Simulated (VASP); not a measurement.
# Rb (Im-3m) in VASP: single point with LDA

Aim: the single point of Rb with LDA.

All numbers are computed with VASP 6.6.1; they aren't measurements. Logs are shortened: lines on timing, memory, paths and dates and some standing lists are left out, and cuts for length are marked.

### Step 1. The cell of the first run

It takes space group Im-3m (No. 229, cubic). The conventional cell has a = 5.368 Å, b = 5.368 Å, c = 5.368 Å, α = 90.00°, β = 90.00°, γ = 90.00°.

### Step 2. Single point, LDA

INCAR

```
ALGO = Normal
EDIFF = 1E-6
ENCUT = 500
GGA_COMPAT = False
ISIF = 2
ISMEAR = 0
LASPH = True
LCHARG = False
LREAL = False
LWAVE = False
NBANDS = 10
NELM = 120
PREC = Accurate
SIGMA = 0.1
```

KPOINTS

```
k-points
0
Gamma
  10 10 10
```

POSCAR

```
Rb
1.0
   -2.6840554617      2.6840554617      2.6840554617
    2.6840554617     -2.6840554617      2.6840554617
    2.6840554617      2.6840554617     -2.6840554617
Rb
1
Direct
    0.0000000000      0.0000000000      0.0000000000
```

Potentials or basis: VASP PAW LDA potentials, release 64 (Rb_sv).

On the command line:

```sh
> cat potpaw_LDA.64/Rb_sv/POTCAR > POTCAR
> mpirun -np 1 vasp_std > vasp.out
```

OUTCAR:

```text
EDIFF = 1E-6
   ENCUT = 500
   ISIF = 2
   ISMEAR = 0
   LASPH = True
   LREAL = False
   NELM = 120
   PREC = Accurate

 ion  position               nearest neighbor table
   1  0.000  0.000  0.000-

  LATTYP: Found a body centered cubic cell.
 ALAT       =     5.3681109234

  Lattice vectors:

 A1 = (  -2.6840554617,   2.6840554617,   2.6840554617)
 A2 = (   2.6840554617,  -2.6840554617,   2.6840554617)
 A3 = (   2.6840554617,   2.6840554617,  -2.6840554617)

Analysis of symmetry for initial positions (statically):
=====================================================================
 Subroutine PRICEL returns:
 Original cell was already a primitive cell.

 Routine SETGRP: Setting up the symmetry group for a
 body centered cubic supercell.

 Subroutine GETGRP returns: Found 48 space group operations
 (whereof 48 operations were pure point group operations)
 out of a pool of 48 trial point group operations.

The static configuration has the point symmetry O_h .

Analysis of symmetry for dynamics (positions and initial velocities):
=====================================================================
 Subroutine PRICEL returns:
 Original cell was already a primitive cell.

 Routine SETGRP: Setting up the symmetry group for a
 body centered cubic supercell.

 Subroutine GETGRP returns: Found 48 space group operations
 (whereof 48 operations were pure point group operations)
 out of a pool of 48 trial point group operations.

The dynamic configuration has the point symmetry O_h .

 Subroutine INISYM returns: Found 48 space group operations
 (whereof 48 operations are pure point group operations),
 and found     1 'primitive' translations

----------------------------------------------------------------------------------------

                                     Primitive cell

  volume of cell :      77.3454

  direct lattice vectors                    reciprocal lattice vectors
    -2.684055462  2.684055462  2.684055462     0.000000000  0.186285271  0.186285271
     2.684055462 -2.684055462  2.684055462     0.186285271  0.000000000  0.186285271
     2.684055462  2.684055462 -2.684055462     0.186285271  0.186285271  0.000000000

  length of vectors
     4.648920430  4.648920430  4.648920430     0.263447157  0.263447157  0.263447157

  position of ions in fractional coordinates (direct lattice)
     0.000000000  0.000000000  0.000000000

  ion indices of the primitive-cell ions
   primitive index   ion index
                 1           1

----------------------------------------------------------------------------------------

 KPOINTS: k-points

Automatic generation of k-mesh.
 Grid dimensions read from file:
 generate k-points for:   10   10   10

 Generating k-lattice:

  Cartesian coordinates                     Fractional coordinates (reciprocal lattice)
     0.000000000  0.018628527  0.018628527     0.100000000  0.000000000  0.000000000
     0.018628527  0.000000000  0.018628527     0.000000000  0.100000000  0.000000000
     0.018628527  0.018628527  0.000000000     0.000000000  0.000000000  0.100000000

  Length of vectors
     0.026344716  0.026344716  0.026344716

  Shift w.r.t. Gamma in fractional coordinates (k-lattice)
     0.000000000  0.000000000  0.000000000

 Subroutine IBZKPT returns following result:
 ===========================================

 Found     47 irreducible k-points:

 Following reciprocal coordinates:
            Coordinates               Weight
  0.000000  0.000000  0.000000      1.000000
  0.100000  0.000000  0.000000     12.000000
  0.200000  0.000000  0.000000     12.000000
  0.300000  0.000000  0.000000     12.000000
  0.400000  0.000000  0.000000     12.000000
  0.500000  0.000000  0.000000      6.000000
[... 16 lines left out ...]
  0.300000  0.300000  0.100000      8.000000
 -0.300000  0.300000  0.100000     24.000000
 [... further k-points ...]
   k-points           NKPTS =     47   k-points in BZ     NKDIM =     47   number of bands    NBANDS=     10
   number of dos      NEDOS =    301   number of ions     NIONS =      1
   total plane-waves  NPLWV =  46656
   dimension x,y,z NGX =    36 NGY =   36 NGZ =   36
   dimension x,y,z NGXF=    72 NGYF=   72 NGZF=   72
   ions per type =               1
   NGX,Y,Z   is equivalent  to a cutoff of  12.87, 12.87, 12.87 a.u.
   NGXF,Y,Z  is equivalent  to a cutoff of  25.75, 25.75, 25.75 a.u.
 SYSTEM =  unknown system
   PREC   = accura    normal or accurate (medium, high low for compatibility)
   ISTART =      0    job   : 0-new  1-cont  2-samecut
   ICHARG =      2    charge: 1-file 2-atom 10-const
   ISPIN  =      1    spin polarized calculation?
   LNONCOLLINEAR =      F non collinear calculations
   LSORBIT =      F    spin-orbit coupling
   LASPH  =      T    aspherical Exc in radial PAW
   ENCUT  =  500.0 eV  36.75 Ry    6.06 a.u.   8.48  8.48  8.48*2*pi/ulx,y,z
   NELM   =    120;   NELMIN=  2; NELMDL= -5     # of ELM steps
   EDIFF  = 0.1E-05   stopping-criterion for ELM
   LREAL  =      F    real-space projection
   EDIFFG = 0.1E-04   stopping-criterion for IOM
   NSW    =      0    number of steps for IOM
   IBRION =     -1    ionic relax: 0-MD 1-quasi-New 2-CG
   NFREE  =      0    steps in history (QN), initial steepest desc. (CG)
   ISIF   =      2    stress and relaxation
   ISYM   =      2    0-nonsym 1-usesym 2-fastsym
   POTIM  = 0.5000    time-step for ionic-motion
   TEBEG  =    0.0;   TEEND  =   0.0 temperature during run
   PSTRESS=    0.0 pullay stress
   NELECT =       9.0000    total number of electrons
   NUPDOWN=      -1.0000    fix difference up-down
   EMIN   =  10.00;   EMAX   =-10.00  energy-range for DOS
   EFERMI =   0.00;   METHOD = LEGACY
   ISMEAR =     0;   SIGMA  =   0.10  broadening in eV -4-tet -1-fermi 0-gaus
   EFERMI_NEDOS =   21; number of points for ismear=-14 and -15
   IALGO  =     38    algorithm
   IMIX   =      4    mixing-type and parameters
     AMIX     =   0.40;   BMIX     =  1.00
     AMIX_MAG =   1.60;   BMIX_MAG =  1.00
  volume/ion in A,a.u.               =      77.35       521.95
  Fermi-wavevector in a.u.,A,eV,Ry     =   0.799241  1.510346  8.691204  0.638785
  Thomas-Fermi vector in A             =   1.906306
   LORBIT       =      0    0 simple, 1 ext, 2 COOP (PROOUT), +10 PAW based schemes
   GGA     = CA    functional components
   LHFCALC =     F    Hartree Fock is set to
   AEXX    =    0.0000 exact exchange contribution
   IVDW    =     0    specifies the selected vdW correction
   LEPSILON=     F    determine dielectric tensor
   LRPA    =     F    only Hartree local field effects (RPA)
 non-spin polarized calculation
 Gauss-broadening in eV      SIGMA  =   0.10
  energy-cutoff  :      500.00
  volume of cell :       77.35
 maximum number of plane-waves:      1982
 NGX is ok and might be reduce to    36

 number of electron       9.0000000 magnetization

 Free energy of the ion-electron system (eV)
  ---------------------------------------------------
  ext. energy  EPLUGINS =         0.00000000
  ---------------------------------------------------
  free energy    TOTEN  =        -1.05879072 eV

  energy without entropy =       -1.05204781  energy(sigma->0) =       -1.05541926

 E-fermi :   0.1781     XC(G=0):  -6.1087

 val. band max:        0.1768922856   @ k =   0.3000   0.2000   0.0000
 cond. band min:       0.1883352636   @ k =  -0.3000   0.4000   0.2000
 fundamental gap:      0.0114429780
 Fermi energy:         0.1780602001

 k-point     1 :       0.0000    0.0000    0.0000
  band No.  band energies     occupation
      1     -28.5471      2.00000
      2     -12.6250      2.00000
      3     -12.6250      2.00000
      4     -12.6250      2.00000
      5      -2.0385      2.00000
      6       3.8905      0.00000
      7       3.8905      0.00000
      8       3.8905      0.00000
      9       4.9917      0.00000
     10       4.9917      0.00000

 k-point     2 :       0.1000    0.0000    0.0000
  band No.  band energies     occupation
      1     -28.5462      2.00000
      2     -12.6421      2.00000
      3     -12.6304      2.00000
      4     -12.6251      2.00000
      5      -1.9000      2.00000
      6       3.7085      0.00000
      7       3.7196      0.00000
      8       4.0238      0.00000
      9       4.7533      0.00000
     10       4.9522      0.00000

 k-point     3 :       0.2000    0.0000    0.0000
  band No.  band energies     occupation
      1     -28.5438      2.00000
      2     -12.6860      2.00000
      3     -12.6444      2.00000
      4     -12.6252      2.00000
      5      -1.5014      2.00000
      6       3.0742      0.00000
      7       3.3613      0.00000
      8       4.4173      0.00000
      9       4.7184      0.00000
     10       4.9167      0.00000

 k-point     4 :       0.3000    0.0000    0.0000
  band No.  band energies     occupation
      1     -28.5409      2.00000
      2     -12.7390      2.00000
      3     -12.6617      2.00000
      4     -12.6254      2.00000
      5      -0.8935      2.00000
      6       2.3181      0.00000
      7       3.0195      0.00000
      8       4.8459      0.00000
      9       5.0034      0.00000
     10       5.0525      0.00000

 k-point     5 :       0.4000    0.0000    0.0000
  band No.  band energies     occupation
      1     -28.5386      2.00000
      2     -12.7809      2.00000
      3     -12.6755      2.00000
      4     -12.6255      2.00000
      5      -0.1737      2.00000
      6       1.6120      0.00000
      7       2.7910      0.00000
      8       4.7858      0.00000
      9       5.2703      0.00000
     10       5.8980      0.00000

 k-point     6 :       0.5000    0.0000    0.0000
  band No.  band energies     occupation
      1     -28.5376      2.00000
      2     -12.7967      2.00000
      3     -12.6808      2.00000
      4     -12.6256      2.00000
      5       0.3261      0.03635
      6       1.1466      0.00000
      7       2.7117      0.00000
      8       4.6703      0.00000
      9       5.6508      0.00000
     10       5.8548      0.00000
[... 183 lines left out ...]
 k-point    21 :       0.3000    0.2000    0.1000
  band No.  band energies     occupation
      1     -28.5373      2.00000
      2     -12.7607      2.00000
      3     -12.7011      2.00000
      4     -12.6555      2.00000
      5       0.7360      0.00000
      6       1.4798      0.00000
      7       1.9998      0.00000
      8       4.1163      0.00000
      9       5.4566      0.00000
     10       5.6899      0.00000

 k-point    22 :      -0.2000    0.2000    0.1000
  band No.  band energies     occupation
      1     -28.5430      2.00000
      2     -12.6861      2.00000
      3     -12.6501      2.00000
      4     -12.6386      2.00000
      5      -1.3709      2.00000
      6       3.1098      0.00000
      7       3.3969      0.00000
      8       3.9885      0.00000
      9       4.4010      0.00000
     10       5.4285      0.00000

 k-point    23 :       0.3000    0.3000    0.1000
  band No.  band energies     occupation
      1     -28.5370      2.00000
      2     -12.7328      2.00000
      3     -12.7328      2.00000
      4     -12.6608      2.00000
      5       1.4060      0.00000
      6       1.4060      0.00000
      7       1.4750      0.00000
      8       3.8250      0.00000
      9       5.5728      0.00000
     10       5.5728      0.00000

 k-point    24 :      -0.3000    0.3000    0.1000
  band No.  band energies     occupation
      1     -28.5402      2.00000
      2     -12.7366      2.00000
      3     -12.6676      2.00000
      4     -12.6381      2.00000
      5      -0.7709      2.00000
      6       2.3435      0.00000
      7       3.0910      0.00000
      8       4.0945      0.00000
      9       5.0239      0.00000
     10       5.4701      0.00000

 [... further k-points ...]

------------------------ aborting loop because EDIFF is reached ----------------------------------------

  FORCE on cell =-STRESS in cart. coord.  units (eV):
  Direction    XX          YY          ZZ          XY          YZ          ZX
  --------------------------------------------------------------------------------------
  -------------------------------------------------------------------------------------
  Total        0.0095219      0.0095219      0.0095219      0.0000000      0.0000000      0.0000000
  in kB        0.1972417      0.1972417      0.1972417      0.0000000      0.0000000      0.0000000
  external PRESSURE =       0.1972417 kB  Pullay stress =       0.0000000 kB

 VOLUME and BASIS-vectors are now :
 -----------------------------------------------------------------------------
  energy-cutoff  :      500.00
  volume of cell :       77.35
      direct lattice vectors                 reciprocal lattice vectors
    -2.684055462  2.684055462  2.684055462     0.000000000  0.186285271  0.186285271
     2.684055462 -2.684055462  2.684055462     0.186285271  0.000000000  0.186285271
     2.684055462  2.684055462 -2.684055462     0.186285271  0.186285271  0.000000000

 POSITION                                       TOTAL-FORCE (eV/Angst)
 -----------------------------------------------------------------------------------
      0.00000      0.00000      0.00000        -0.000000     -0.000000      0.000000
 -----------------------------------------------------------------------------------
    total drift:                               -0.000000      0.000000      0.000000

  FREE ENERGIE OF THE ION-ELECTRON SYSTEM (eV)
  ---------------------------------------------------
  free  energy   TOTEN  =        -1.0587907160 eV

  energy  without entropy=       -1.0520478060  energy(sigma->0) =       -1.05541926
```

It took 16 s on 1 thread of Intel Xeon (Emerald Rapids), shared host; peak memory 0.18 GiB.

Results:

```yaml
Free_energy: -1.0588 eV
Pressure: 0.0 GPa
Band_gap_on_the_k_mesh: zero (an odd number of electrons rules out a gap without spin polarisation)
```
